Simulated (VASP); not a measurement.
# Y3F2 (P4/mmm) in VASP: single point with PBE

Aim: the single point of Y3F2 with PBE.

Program: VASP 6.6.1. These are calculated values, not measurements. Logs are shortened: lines on timing, memory, paths and dates and some standing lists are left out, and cuts for length are marked.

## 1. The cell of the first run

It takes space group P4/mmm (No. 123, tetragonal). Conventional cell: a = 6.344 Å, b = 6.344 Å, c = 4.178 Å, α = 90.00°, β = 90.00°, γ = 90.00°. Y (site symmetry mmm) has 4 Y at 3.17 to 4.18 Å and 8 F at 3.80 Å within 4.2 Å. Y (site symmetry 4/mmm) has 2 F at 2.09 Å within 2.8 Å. F (site symmetry 4/mmm) has 2 Y at 2.09 Å within 2.8 Å. Within 5.0 Å of F (site symmetry 4/mmm) lie 16 Y at 3.80 to 4.95 Å and 6 F at 4.18 to 4.49 Å.

The cell was generated, and may not be a known phase.

## 2. Single point, PBE

Contents of INCAR:

```
SYSTEM = Y3F2
  PREC = Accurate
  ENCUT = 600
  EDIFF = 1E-6
  ISMEAR = 0
  SIGMA = 0.2
  LREAL = .FALSE.
  LASPH = .TRUE.
  NELM = 120
  ALGO = Normal
  ISIF = 2
  LWAVE = .FALSE.
  LCHARG = .TRUE.
  GGA = PE
  LELF = .TRUE.
  LVHAR = .TRUE.
  NBANDS = 32
  GGA_COMPAT = .FALSE.
```

Contents of KPOINTS:

```
Automatic mesh
0
G
  3 3 4
  0 0 0
```

Contents of POSCAR:

```
Y3F2
1.0
    6.3438014073      0.0000000000      0.0000000000
    0.0000000000      6.3438014073      0.0000000000
    0.0000000000      0.0000000000      4.1778187157
Y F
3 2
Direct
    0.0000000000      0.5000000000      0.5000000000
    0.5000000000      0.0000000000      0.5000000000
    0.5000000000      0.5000000000      0.5000000000
    0.5000000000      0.5000000000      0.0000000000
    0.0000000000      0.0000000000      0.0000000000
```

Potentials or basis: VASP PAW PBE potentials, release 64 (Y_sv, F).

Started as:

```console
cat potpaw_PBE.64/Y_sv/POTCAR potpaw_PBE.64/F/POTCAR > POTCAR
mpirun -np 1 vasp_std > vasp.out
```

OUTCAR:

```text
SYSTEM = Y3F2
   PREC = Accurate
   ENCUT = 600
   EDIFF = 1E-6
   ISMEAR = 0
   LREAL = .FALSE.
   LASPH = .TRUE.
   NELM = 120
   ISIF = 2
   GGA = PE

 ion  position               nearest neighbor table
   1  0.000  0.500  0.500-   3 3.17   3 3.17
   2  0.500  0.000  0.500-   3 3.17   3 3.17
   3  0.500  0.500  0.500-   4 2.09   4 2.09   1 3.17   2 3.17   2 3.17   1 3.17
   4  0.500  0.500  0.000-   3 2.09   3 2.09
   5  0.000  0.000  0.000-

  LATTYP: Found a simple tetragonal cell.
 ALAT       =     6.3438014073
 C/A-ratio  =     0.6585670716

  Lattice vectors:

 A1 = (   6.3438014073,   0.0000000000,   0.0000000000)
 A2 = (   0.0000000000,   6.3438014073,   0.0000000000)
 A3 = (   0.0000000000,   0.0000000000,   4.1778187157)

Analysis of symmetry for initial positions (statically):
=====================================================================
 Subroutine PRICEL returns:
 Original cell was already a primitive cell.

 Routine SETGRP: Setting up the symmetry group for a
 simple tetragonal supercell.

 Subroutine GETGRP returns: Found 16 space group operations
 (whereof 16 operations were pure point group operations)
 out of a pool of 16 trial point group operations.

The static configuration has the point symmetry D_4h.

Analysis of symmetry for dynamics (positions and initial velocities):
=====================================================================
 Subroutine PRICEL returns:
 Original cell was already a primitive cell.

 Routine SETGRP: Setting up the symmetry group for a
 simple tetragonal supercell.

 Subroutine GETGRP returns: Found 16 space group operations
 (whereof 16 operations were pure point group operations)
 out of a pool of 16 trial point group operations.

The dynamic configuration has the point symmetry D_4h.

 Subroutine INISYM returns: Found 16 space group operations
 (whereof 16 operations are pure point group operations),
 and found     1 'primitive' translations

----------------------------------------------------------------------------------------

                                     Primitive cell

  volume of cell :     168.1314

  direct lattice vectors                    reciprocal lattice vectors
     6.343801407  0.000000000  0.000000000     0.157634191  0.000000000  0.000000000
     0.000000000  6.343801407  0.000000000     0.000000000  0.157634191  0.000000000
     0.000000000  0.000000000  4.177818716     0.000000000  0.000000000  0.239359357

  length of vectors
     6.343801407  6.343801407  4.177818716     0.157634191  0.157634191  0.239359357

  position of ions in fractional coordinates (direct lattice)
     0.000000000  0.500000000  0.500000000
     0.500000000  0.000000000  0.500000000
     0.500000000  0.500000000  0.500000000
     0.500000000  0.500000000  0.000000000
     0.000000000  0.000000000  0.000000000

  ion indices of the primitive-cell ions
   primitive index   ion index
                 1           1
                 2           2
                 3           3
                 4           4
                 5           5

----------------------------------------------------------------------------------------

 KPOINTS: Automatic mesh

Automatic generation of k-mesh.
 Grid dimensions read from file:
 generate k-points for:    3    3    4

 Generating k-lattice:

  Cartesian coordinates                     Fractional coordinates (reciprocal lattice)
     0.052544730  0.000000000  0.000000000     0.333333333  0.000000000  0.000000000
     0.000000000  0.052544730  0.000000000     0.000000000  0.333333333  0.000000000
     0.000000000  0.000000000  0.059839839     0.000000000  0.000000000  0.250000000

  Length of vectors
     0.052544730  0.052544730  0.059839839

  Shift w.r.t. Gamma in fractional coordinates (k-lattice)
     0.000000000  0.000000000  0.000000000

 Subroutine IBZKPT returns following result:
 ===========================================

 Found      9 irreducible k-points:

 Following reciprocal coordinates:
            Coordinates               Weight
  0.000000  0.000000  0.000000      1.000000
  0.333333  0.000000  0.000000      4.000000
  0.333333  0.333333  0.000000      4.000000
  0.000000  0.000000  0.250000      2.000000
  0.333333  0.000000  0.250000      8.000000
  0.333333  0.333333  0.250000      8.000000
  0.000000  0.000000  0.500000      1.000000
  0.333333  0.000000  0.500000      4.000000
  0.333333  0.333333  0.500000      4.000000
   k-points           NKPTS =      9   k-points in BZ     NKDIM =      9   number of bands    NBANDS=     32
   number of dos      NEDOS =    301   number of ions     NIONS =      5
   total plane-waves  NPLWV = 104976
   dimension x,y,z NGX =    54 NGY =   54 NGZ =   36
   dimension x,y,z NGXF=   108 NGYF=  108 NGZF=   72
   ions per type =               3   2
   NGX,Y,Z   is equivalent  to a cutoff of  14.15, 14.15, 14.33 a.u.
   NGXF,Y,Z  is equivalent  to a cutoff of  28.30, 28.30, 28.65 a.u.
 SYSTEM =  Y3F2
   PREC   = accura    normal or accurate (medium, high low for compatibility)
   ISTART =      0    job   : 0-new  1-cont  2-samecut
   ICHARG =      2    charge: 1-file 2-atom 10-const
   ISPIN  =      1    spin polarized calculation?
   LNONCOLLINEAR =      F non collinear calculations
   LSORBIT =      F    spin-orbit coupling
   LASPH  =      T    aspherical Exc in radial PAW
   ENCUT  =  600.0 eV  44.10 Ry    6.64 a.u.  12.67 12.67  8.34*2*pi/ulx,y,z
   NELM   =    120;   NELMIN=  2; NELMDL= -5     # of ELM steps
   EDIFF  = 0.1E-05   stopping-criterion for ELM
   LREAL  =      F    real-space projection
   EDIFFG = 0.1E-04   stopping-criterion for IOM
   NSW    =      0    number of steps for IOM
   IBRION =     -1    ionic relax: 0-MD 1-quasi-New 2-CG
   NFREE  =      0    steps in history (QN), initial steepest desc. (CG)
   ISIF   =      2    stress and relaxation
   ISYM   =      2    0-nonsym 1-usesym 2-fastsym
   POTIM  = 0.5000    time-step for ionic-motion
   TEBEG  =    0.0;   TEEND  =   0.0 temperature during run
   PSTRESS=    0.0 pullay stress
   NELECT =      47.0000    total number of electrons
   NUPDOWN=      -1.0000    fix difference up-down
   EMIN   =  10.00;   EMAX   =-10.00  energy-range for DOS
   EFERMI =   0.00;   METHOD = LEGACY
   ISMEAR =     0;   SIGMA  =   0.20  broadening in eV -4-tet -1-fermi 0-gaus
   EFERMI_NEDOS =   21; number of points for ismear=-14 and -15
   IALGO  =     38    algorithm
   IMIX   =      4    mixing-type and parameters
     AMIX     =   0.40;   BMIX     =  1.00
     AMIX_MAG =   1.60;   BMIX_MAG =  1.00
  volume/ion in A,a.u.               =      33.63       226.92
  Fermi-wavevector in a.u.,A,eV,Ry     =   1.070429  2.022818 15.589804  1.145818
  Thomas-Fermi vector in A             =   2.206139
   LORBIT       =      0    0 simple, 1 ext, 2 COOP (PROOUT), +10 PAW based schemes
   GGA     = PE    functional components
   LHFCALC =     F    Hartree Fock is set to
   AEXX    =    0.0000 exact exchange contribution
   IVDW    =     0    specifies the selected vdW correction
   LEPSILON=     F    determine dielectric tensor
   LRPA    =     F    only Hartree local field effects (RPA)
 non-spin polarized calculation
 Gauss-broadening in eV      SIGMA  =   0.20
  energy-cutoff  :      600.00
  volume of cell :      168.13
 maximum number of plane-waves:      5634
 NGX is ok and might be reduce to    54

 number of electron      47.0000027 magnetization

 Free energy of the ion-electron system (eV)
  ---------------------------------------------------
  ext. energy  EPLUGINS =         0.00000000
  ---------------------------------------------------
  free energy    TOTEN  =       -26.11350653 eV

  energy without entropy =      -26.00193229  energy(sigma->0) =      -26.05771941

 E-fermi :   1.2177     XC(G=0):  -7.7907

 val. band max:        1.1190791724   @ k =   0.0000   0.0000   0.2500
 cond. band min:       1.2346071343   @ k =   0.3333   0.3333   0.5000
 fundamental gap:      0.1155279619
 Fermi energy:         1.2176940929

 k-point     1 :       0.0000    0.0000    0.0000
  band No.  band energies     occupation
      1     -42.9051      2.00000
      2     -42.9011      2.00000
      3     -41.3259      2.00000
      4     -24.4266      2.00000
      5     -22.9177      2.00000
      6     -22.9105      2.00000
[... 24 lines left out ...]
     31       3.3857      0.00000
     32       3.3857      0.00000

 k-point     2 :       0.3333    0.0000    0.0000
  band No.  band energies     occupation
      1     -42.9038      2.00000
      2     -42.9016      2.00000
      3     -41.3271      2.00000
      4     -24.4267      2.00000
      5     -22.9154      2.00000
      6     -22.9116      2.00000
[... 24 lines left out ...]
     31       3.3096      0.00000
     32       3.3316      0.00000

 k-point     3 :       0.3333    0.3333    0.0000
  band No.  band energies     occupation
      1     -42.9028      2.00000
      2     -42.9018      2.00000
      3     -41.3283      2.00000
      4     -24.4267      2.00000
      5     -22.9137      2.00000
      6     -22.9119      2.00000
[... 24 lines left out ...]
     31       3.1594      0.00000
     32       3.5727      0.00000

 k-point     4 :       0.0000    0.0000    0.2500
  band No.  band energies     occupation
      1     -42.9038      2.00000
      2     -42.8999      2.00000
      3     -41.3165      2.00000
      4     -25.1093      2.00000
      5     -22.9417      2.00000
      6     -22.9378      2.00000
[... 24 lines left out ...]
     31       3.5961      0.00000
     32       3.5961      0.00000

 k-point     5 :       0.3333    0.0000    0.2500
  band No.  band energies     occupation
      1     -42.9025      2.00000
      2     -42.9004      2.00000
      3     -41.3177      2.00000
      4     -25.1091      2.00000
      5     -22.9408      2.00000
      6     -22.9388      2.00000
[... 24 lines left out ...]
     31       2.8318      0.00000
     32       2.8600      0.00000

 k-point     6 :       0.3333    0.3333    0.2500
  band No.  band energies     occupation
      1     -42.9016      2.00000
      2     -42.9006      2.00000
      3     -41.3188      2.00000
      4     -25.1088      2.00000
      5     -22.9403      2.00000
      6     -22.9394      2.00000
[... 24 lines left out ...]
     31       2.8863      0.00000
     32       3.0438      0.00000

 k-point     7 :       0.0000    0.0000    0.5000
  band No.  band energies     occupation
      1     -42.9025      2.00000
      2     -42.8986      2.00000
      3     -41.3070      2.00000
      4     -25.5654      2.00000
      5     -22.9684      2.00000
      6     -22.9648      2.00000
[... 24 lines left out ...]
     31       3.7322      0.00000
     32       4.0019      0.00000

 k-point     8 :       0.3333    0.0000    0.5000
  band No.  band energies     occupation
      1     -42.9013      2.00000
      2     -42.8992      2.00000
      3     -41.3082      2.00000
      4     -25.5651      2.00000
      5     -22.9678      2.00000
      6     -22.9658      2.00000
[... 24 lines left out ...]
     31       2.8829      0.00000
     32       3.4433      0.00000

 k-point     9 :       0.3333    0.3333    0.5000
  band No.  band energies     occupation
      1     -42.9003      2.00000
      2     -42.8994      2.00000
      3     -41.3094      2.00000
      4     -25.5648      2.00000
      5     -22.9675      2.00000
      6     -22.9666      2.00000
[... 24 lines left out ...]
     31       2.9712      0.00000
     32       3.1606      0.00000

------------------------ aborting loop because EDIFF is reached ----------------------------------------

  FORCE on cell =-STRESS in cart. coord.  units (eV):
  Direction    XX          YY          ZZ          XY          YZ          ZX
  --------------------------------------------------------------------------------------
  -------------------------------------------------------------------------------------
  Total       -0.1214545     -0.1214545      0.0095650      0.0000000      0.0000000     -0.0000000
  in kB       -1.1573785     -1.1573785      0.0911481      0.0000000      0.0000000     -0.0000000
  external PRESSURE =      -0.7412030 kB  Pullay stress =       0.0000000 kB

 VOLUME and BASIS-vectors are now :
 -----------------------------------------------------------------------------
  energy-cutoff  :      600.00
  volume of cell :      168.13
      direct lattice vectors                 reciprocal lattice vectors
     6.343801407  0.000000000  0.000000000     0.157634191  0.000000000  0.000000000
     0.000000000  6.343801407  0.000000000     0.000000000  0.157634191  0.000000000
     0.000000000  0.000000000  4.177818716     0.000000000  0.000000000  0.239359357

 POSITION                                       TOTAL-FORCE (eV/Angst)
 -----------------------------------------------------------------------------------
      0.00000      3.17190      2.08891         0.000000      0.000000      0.000000
      3.17190      0.00000      2.08891         0.000000      0.000000      0.000000
      3.17190      3.17190      2.08891         0.000000      0.000000      0.000000
      3.17190      3.17190      0.00000         0.000000      0.000000      0.000000
      0.00000      0.00000      0.00000         0.000000      0.000000      0.000000
 -----------------------------------------------------------------------------------
    total drift:                                0.000000      0.000000      0.000000

  FREE ENERGIE OF THE ION-ELECTRON SYSTEM (eV)
  ---------------------------------------------------
  free  energy   TOTEN  =       -26.1135065284 eV

  energy  without entropy=      -26.0019322928  energy(sigma->0) =      -26.05771941
```

It took 4.4 min on 1 thread of Intel Xeon 8481C, shared host; peak memory 0.34 GiB.

What came out:

- Free energy: -26.1135 eV
- Pressure: -0.1 GPa
- Band gap on the k mesh: zero (an odd number of electrons rules out a gap without spin polarisation)

Stress tensor (GPa, compression positive):
```
-0.12  0.00  0.00
 0.00 -0.12  0.00
 0.00  0.00  0.01
```

Caveat: the k points lie up to 0.38 Å⁻¹ apart, too coarse for converged energies and pressures of a metal.

The gap in the log of VASP goes by the Fermi energy; the results here count the filled bands.